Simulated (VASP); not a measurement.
# Zr2W (P4_2/mnm) in VASP: relaxation of cell and atoms with PBE

Aim: the relaxation of cell and atoms of Zr2W with PBE.

Program: VASP 6.6.1. These are calculated values, not measurements. Logs are shortened: lines on timing, memory, paths and dates and some standing lists are left out, and cuts for length are marked.

### Step 1. The cell of the first run

The structure is tetragonal, space group P4_2/mnm (No. 136). The conventional cell has a = 5.814 Å, b = 5.814 Å, c = 4.465 Å, α = 90.00°, β = 90.00°, γ = 90.00°. Within 3.4 Å of Zr (site symmetry m2m) lie 3 W at 2.58 to 2.71 Å and 1 Zr at 3.06 Å. Within 3.4 Å of W (site symmetry mmm) lie 6 Zr at 2.58 to 2.71 Å.

### Step 2. Relaxation of cell and atoms, PBE

INCAR

```
SYSTEM = Zr2W
PREC = Accurate
ENCUT = 500
EDIFF = 1E-7
ISMEAR = 0
SIGMA = 0.1
LREAL = .FALSE.
LASPH = .TRUE.
NELM = 120
ALGO = Normal
ISIF = 3
LWAVE = .FALSE.
LCHARG = .FALSE.
GGA = PE
IBRION = 2
NSW = 100
EDIFFG = -0.01
GGA_COMPAT = .FALSE.
NELMIN = 4
```

KPOINTS

```
Automatic mesh
0
G
  8 8 8
  0 0 0
```

POSCAR

```
Zr2W
1.0
    5.8141111803      0.0000000000      0.0000000000
    0.0000000000      5.8141111803      0.0000000000
    0.0000000000      0.0000000000      4.4652215188
Zr W
4 2
Direct
    0.3141604973      0.3141604973      0.0000000000
    0.1858395027      0.8141604973      0.5000000000
    0.6858395027      0.6858395027      0.0000000000
    0.8141604973      0.1858395027      0.5000000000
    0.0000000000      0.0000000000      0.0000000000
    0.5000000000      0.5000000000      0.5000000000
```

Potentials or basis: VASP PAW PBE potentials, release 64 (Zr_sv, W_sv).

On the command line:

```console
$ cat potpaw_PBE.64/Zr_sv/POTCAR potpaw_PBE.64/W_sv/POTCAR > POTCAR
$ mpirun -np 1 vasp_std > vasp.out
```

OUTCAR:

```text
SYSTEM = Zr2W
   PREC = Accurate
   ENCUT = 500
   EDIFF = 1E-7
   ISMEAR = 0
   LREAL = .FALSE.
   LASPH = .TRUE.
   NELM = 120
   ISIF = 3
   GGA = PE
   IBRION = 2
   NSW = 100
   EDIFFG = -0.01
   NELMIN = 4

 ion  position               nearest neighbor table
   1  0.314  0.314  0.000-   5 2.58   6 2.71   6 2.71   3 3.06   4 3.74   2 3.74   4 3.74   2 3.74
                             2 3.74   2 3.74   4 3.74   4 3.74
   2  0.186  0.814  0.500-   6 2.58   5 2.71   5 2.71   4 3.06   1 3.74   1 3.74   3 3.74   3 3.74
                             1 3.74   1 3.74   3 3.74   3 3.74
   3  0.686  0.686  0.000-   5 2.58   6 2.71   6 2.71   1 3.06   4 3.74   2 3.74   4 3.74   2 3.74
                             4 3.74   4 3.74   2 3.74   2 3.74
   4  0.814  0.186  0.500-   6 2.58   5 2.71   5 2.71   2 3.06   3 3.74   1 3.74   3 3.74   1 3.74
                             3 3.74   3 3.74   1 3.74   1 3.74
   5  0.000  0.000  0.000-   1 2.58   3 2.58   2 2.71   4 2.71   2 2.71   4 2.71
   6  0.500  0.500  0.500-   2 2.58   4 2.58   3 2.71   1 2.71   1 2.71   3 2.71

  LATTYP: Found a simple tetragonal cell.
 ALAT       =     5.8141111803
 C/A-ratio  =     0.7679972708

  Lattice vectors:

 A1 = (   5.8141111803,   0.0000000000,   0.0000000000)
 A2 = (   0.0000000000,   5.8141111803,   0.0000000000)
 A3 = (   0.0000000000,   0.0000000000,   4.4652215188)

Analysis of symmetry for initial positions (statically):
=====================================================================
 Subroutine PRICEL returns:
 Original cell was already a primitive cell.

 Routine SETGRP: Setting up the symmetry group for a
 simple tetragonal supercell.

 Subroutine GETGRP returns: Found 16 space group operations
 (whereof  8 operations were pure point group operations)
 out of a pool of 16 trial point group operations.

The static configuration has the point symmetry D_2h.
 The point group associated with its full space group is D_4h.

Analysis of symmetry for dynamics (positions and initial velocities):
=====================================================================
 Subroutine PRICEL returns:
 Original cell was already a primitive cell.

 Routine SETGRP: Setting up the symmetry group for a
 simple tetragonal supercell.

 Subroutine GETGRP returns: Found 16 space group operations
 (whereof  8 operations were pure point group operations)
 out of a pool of 16 trial point group operations.

The dynamic configuration has the point symmetry D_2h.
 The point group associated with its full space group is D_4h.

 Subroutine INISYM returns: Found 16 space group operations
 (whereof  8 operations are pure point group operations),
 and found     1 'primitive' translations

----------------------------------------------------------------------------------------

                                     Primitive cell

  volume of cell :     150.9419

  direct lattice vectors                    reciprocal lattice vectors
     5.814111180  0.000000000  0.000000000     0.171995335  0.000000000  0.000000000
     0.000000000  5.814111180  0.000000000     0.000000000  0.171995335  0.000000000
     0.000000000  0.000000000  4.465221519     0.000000000  0.000000000  0.223953055

  length of vectors
     5.814111180  5.814111180  4.465221519     0.171995335  0.171995335  0.223953055

  position of ions in fractional coordinates (direct lattice)
     0.314160497  0.314160497  0.000000000
     0.185839503  0.814160497  0.500000000
     0.685839503  0.685839503  0.000000000
     0.814160497  0.185839503  0.500000000
     0.000000000  0.000000000  0.000000000
     0.500000000  0.500000000  0.500000000

  ion indices of the primitive-cell ions
   primitive index   ion index
                 1           1
                 2           2
                 3           3
                 4           4
                 5           5
                 6           6

----------------------------------------------------------------------------------------

 KPOINTS: Automatic mesh

Automatic generation of k-mesh.
 Grid dimensions read from file:
 generate k-points for:    8    8    8

 Generating k-lattice:

  Cartesian coordinates                     Fractional coordinates (reciprocal lattice)
     0.021499417  0.000000000  0.000000000     0.125000000  0.000000000  0.000000000
     0.000000000  0.021499417  0.000000000     0.000000000  0.125000000  0.000000000
     0.000000000  0.000000000  0.027994132     0.000000000  0.000000000  0.125000000

  Length of vectors
     0.021499417  0.021499417  0.027994132

  Shift w.r.t. Gamma in fractional coordinates (k-lattice)
     0.000000000  0.000000000  0.000000000

 Subroutine IBZKPT returns following result:
 ===========================================

 Found     75 irreducible k-points:

 Following reciprocal coordinates:
            Coordinates               Weight
  0.000000  0.000000  0.000000      1.000000
  0.125000  0.000000  0.000000      4.000000
  0.250000  0.000000  0.000000      4.000000
  0.375000  0.000000  0.000000      4.000000
  0.500000  0.000000  0.000000      2.000000
  0.125000  0.125000  0.000000      4.000000
[... 16 lines left out ...]
  0.375000  0.125000  0.125000     16.000000
  0.500000  0.125000  0.125000      8.000000
 [... further k-points ...]
   k-points           NKPTS =     75   k-points in BZ     NKDIM =     75   number of bands    NBANDS=     45
   number of dos      NEDOS =    301   number of ions     NIONS =      6
   total plane-waves  NPLWV =  63504
   dimension x,y,z NGX =    42 NGY =   42 NGZ =   36
   dimension x,y,z NGXF=    84 NGYF=   84 NGZF=   72
   ions per type =               4   2
   NGX,Y,Z   is equivalent  to a cutoff of  12.01, 12.01, 13.40 a.u.
   NGXF,Y,Z  is equivalent  to a cutoff of  24.02, 24.02, 26.81 a.u.
 SYSTEM =  Zr2W
   PREC   = accura    normal or accurate (medium, high low for compatibility)
   ISTART =      0    job   : 0-new  1-cont  2-samecut
   ICHARG =      2    charge: 1-file 2-atom 10-const
   ISPIN  =      1    spin polarized calculation?
   LNONCOLLINEAR =      F non collinear calculations
   LSORBIT =      F    spin-orbit coupling
   LASPH  =      T    aspherical Exc in radial PAW
   ENCUT  =  500.0 eV  36.75 Ry    6.06 a.u.  10.60 10.60  8.14*2*pi/ulx,y,z
   NELM   =    120;   NELMIN=  4; NELMDL= -5     # of ELM steps
   EDIFF  = 0.1E-06   stopping-criterion for ELM
   LREAL  =      F    real-space projection
   EDIFFG = -.1E-01   stopping-criterion for IOM
   NSW    =    100    number of steps for IOM
   IBRION =      2    ionic relax: 0-MD 1-quasi-New 2-CG
   NFREE  =      1    steps in history (QN), initial steepest desc. (CG)
   ISIF   =      3    stress and relaxation
   ISYM   =      2    0-nonsym 1-usesym 2-fastsym
   POTIM  = 0.5000    time-step for ionic-motion
   TEBEG  =    0.0;   TEEND  =   0.0 temperature during run
   PSTRESS=    0.0 pullay stress
   NELECT =      76.0000    total number of electrons
   NUPDOWN=      -1.0000    fix difference up-down
   EMIN   =  10.00;   EMAX   =-10.00  energy-range for DOS
   EFERMI =   0.00;   METHOD = LEGACY
   ISMEAR =     0;   SIGMA  =   0.10  broadening in eV -4-tet -1-fermi 0-gaus
   EFERMI_NEDOS =   21; number of points for ismear=-14 and -15
   IALGO  =     38    algorithm
   IMIX   =      4    mixing-type and parameters
     AMIX     =   0.40;   BMIX     =  1.00
     AMIX_MAG =   1.60;   BMIX_MAG =  1.00
  volume/ion in A,a.u.               =      25.16       169.77
  Fermi-wavevector in a.u.,A,eV,Ry     =   1.302395  2.461170 23.078656  1.696233
  Thomas-Fermi vector in A             =   2.433466
   LORBIT       =      0    0 simple, 1 ext, 2 COOP (PROOUT), +10 PAW based schemes
   GGA     = PE    functional components
   LHFCALC =     F    Hartree Fock is set to
   AEXX    =    0.0000 exact exchange contribution
   IVDW    =     0    specifies the selected vdW correction
   LEPSILON=     F    determine dielectric tensor
   LRPA    =     F    only Hartree local field effects (RPA)
 conjugate gradient relaxation of ions
 non-spin polarized calculation
 Gauss-broadening in eV      SIGMA  =   0.10
  energy-cutoff  :      500.00
  volume of cell :      150.94
 maximum number of plane-waves:      3856
   NGX = 21   NGY = 21   NGZ = 17

--------------------------------------- Ionic step        1  -------------------------------------------

 number of electron      76.0000005 magnetization

 Free energy of the ion-electron system (eV)
  ---------------------------------------------------
  ext. energy  EPLUGINS =         0.00000000
  ---------------------------------------------------
  free energy    TOTEN  =       -54.52526933 eV

  energy without entropy =      -54.50362775  energy(sigma->0) =      -54.51444854

------------------------ aborting loop because EDIFF is reached ----------------------------------------

  FORCE on cell =-STRESS in cart. coord.  units (eV):
  Direction    XX          YY          ZZ          XY          YZ          ZX
  --------------------------------------------------------------------------------------
  -------------------------------------------------------------------------------------
  Total       -0.1609558     -0.1609558      0.1440235     -0.0000000      0.0000000      0.0000000
  in kB       -1.7084709     -1.7084709      1.5287419     -0.0000000      0.0000000      0.0000000
  external PRESSURE =      -0.6294000 kB  Pullay stress =       0.0000000 kB
[... 185 lines left out ...]
  energy  without entropy=      -54.5039876573  energy(sigma->0) =      -54.51493059

--------------------------------------- Ionic step        6  -------------------------------------------

 number of electron      76.0000006 magnetization

 Free energy of the ion-electron system (eV)
  ---------------------------------------------------
  ext. energy  EPLUGINS =         0.00000000
  ---------------------------------------------------
  free energy    TOTEN  =       -54.52590630 eV

  energy without entropy =      -54.50399362  energy(sigma->0) =      -54.51494996

 E-fermi :   6.9882     XC(G=0): -10.6036

 val. band max:        6.9849760054   @ k =   0.3750   0.2500   0.3750
 cond. band min:       6.9896583553   @ k =   0.1250   0.0000   0.3750
 fundamental gap:      0.0046823499
 Fermi energy:         6.9882343293

 k-point     1 :       0.0000    0.0000    0.0000
  band No.  band energies     occupation
      1     -65.6663      2.00000
      2     -65.6661      2.00000
      3     -41.6731      2.00000
      4     -41.6510      2.00000
      5     -41.6264      2.00000
      6     -41.6264      2.00000
[... 1141 lines left out ...]
     44       8.5356      0.00000
     45       9.1377      0.00000

 [... further k-points ...]
[... 5 lines left out ...]
  --------------------------------------------------------------------------------------
  -------------------------------------------------------------------------------------
  Total       -0.0158132     -0.0158132     -0.0016549     -0.0000000      0.0000000      0.0000000
  in kB       -0.1680801     -0.1680801     -0.0175901     -0.0000000      0.0000000      0.0000000
  external PRESSURE =      -0.1179168 kB  Pullay stress =       0.0000000 kB
[... 21 lines left out ...]
  FREE ENERGIE OF THE ION-ELECTRON SYSTEM (eV)
  ---------------------------------------------------
  free  energy   TOTEN  =       -54.5259063034 eV

  energy  without entropy=      -54.5039936206  energy(sigma->0) =      -54.51494996

 reached required accuracy - stopping structural energy minimisation
```

It took 31 min on 1 thread of Oxide Virtual Turin-like, shared host; peak memory 0.47 GiB.

What came out:

| Property | Result |
| --- | --- |
| Free energy | -54.5259 eV |
| Relaxed volume | 25.12 Å³/atom |
| Relaxed cell | a = 5.802 Å, b = 5.802 Å, c = 4.478 Å, α = 90.00°, β = 90.00°, γ = 90.00° |
| Space group after relaxing (to 0.1 Å) | P4_2/mnm (No. 136) |
| Energy gained by relaxing | 0.1 meV/atom |
| Ionic steps | 6 |
| Pressure after relaxing | 0.0 GPa |
| Largest force after relaxing | 0.006 eV/Å |
| Band gap on the k mesh | zero (bands 38 and 39 overlap by 0.52 eV) |

Forces in eV/Å, atoms in the order of the input:
```
Zr   0.004  0.004  0.000
Zr  -0.004  0.004  0.000
Zr  -0.004 -0.004  0.000
Zr   0.004 -0.004  0.000
W    0.000  0.000  0.000
W    0.000  0.000  0.000
```

Step by step:
```tsv
step	energy change (eV)	largest force (eV/Å)	pressure (GPa)	volume (Å³)
1	0.0000	0.0317	-0.06	150.94
2	-0.0005	0.0027	0.03	150.73
3	-0.0005	0.0092	0.07	150.64
4	-0.0006	0.0141	-0.09	150.85
5	-0.0006	0.0121	-0.02	150.76
6	-0.0006	0.0063	-0.01	150.73
```

Final structure:
```cif
data_structure
_symmetry_space_group_name_H-M 'P 1'
_symmetry_Int_Tables_number 1
_cell_length_a 5.8021
_cell_length_b 5.8021
_cell_length_c 4.4776
_cell_angle_alpha 90.000
_cell_angle_beta 90.000
_cell_angle_gamma 90.000
_cell_volume 150.73
loop_
_atom_site_label
_atom_site_type_symbol
_atom_site_fract_x
_atom_site_fract_y
_atom_site_fract_z
_atom_site_occupancy
Zr1 Zr 0.31398 0.31398 0.00000 1
Zr2 Zr 0.18602 0.81398 0.50000 1
Zr3 Zr 0.68602 0.68602 0.00000 1
Zr4 Zr 0.81398 0.18602 0.50000 1
W1 W 0.00000 0.00000 0.00000 1
W2 W 0.50000 0.50000 0.50000 1
```

Caveat: spin-orbit coupling is left out, which moves the levels of the heavy elements.
